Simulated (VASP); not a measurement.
AlP, 2 atoms in the cell. Symmetry: R3m, No. 160, trigonal system. The conventional cell has a = 3.913 Å, b = 3.913 Å, c = 9.442 Å, α = 90.00°, β = 90.00°, γ = 120.00°. Al (site symmetry 3m) has 4 P at 2.37 to 2.39 Å within 3.1 Å. Within 3.1 Å of P (site symmetry 3m) lie 4 Al at 2.37 to 2.39 Å.  This cell differs from its parent crystal: epitaxial 111 strain +1.0%.

| Property | Result |
| --- | --- |
| Program | VASP 6.6.1 |
| Task | single point |
| Functional | HSE06 |
| Potentials or basis | VASP PAW PBE potentials, release 64 (Al, P) |
| Cutoff | 400 eV |
| k mesh | 6 × 6 × 6 |
| Occupations | gaussian, width 0.01 eV |
| Spin | no spin polarisation |
| Dipole correction | no |
| Grid for exact exchange (PRECFOCK) | Normal |
| Further INCAR settings | ALGO = Normal; EDIFF = 1e-06; NBANDS = 11 |
| Share of exact exchange | 0.25 |
| Screening parameter | 0.2079 1/Å |

Potentials or basis: VASP PAW PBE potentials, release 64 (Al, P).

Launch:

```sh
$ cat potpaw_PBE.64/Al/POTCAR potpaw_PBE.64/P/POTCAR > POTCAR
$ cp INCAR.step1 INCAR
$ mpirun -np 1 vasp_std > vasp.out
$ cp INCAR.step2 INCAR
$ mpirun -np 1 vasp_std > vasp.out
```

Hardware: 1 thread of Oxide Virtual Turin-like Processor, on a shared host.

How long does it take, and how much memory?

It took 19 min on 1 thread of Oxide Virtual Turin-like Processor, on a shared host, peak memory 0.23 GiB. Counts: k points 32.
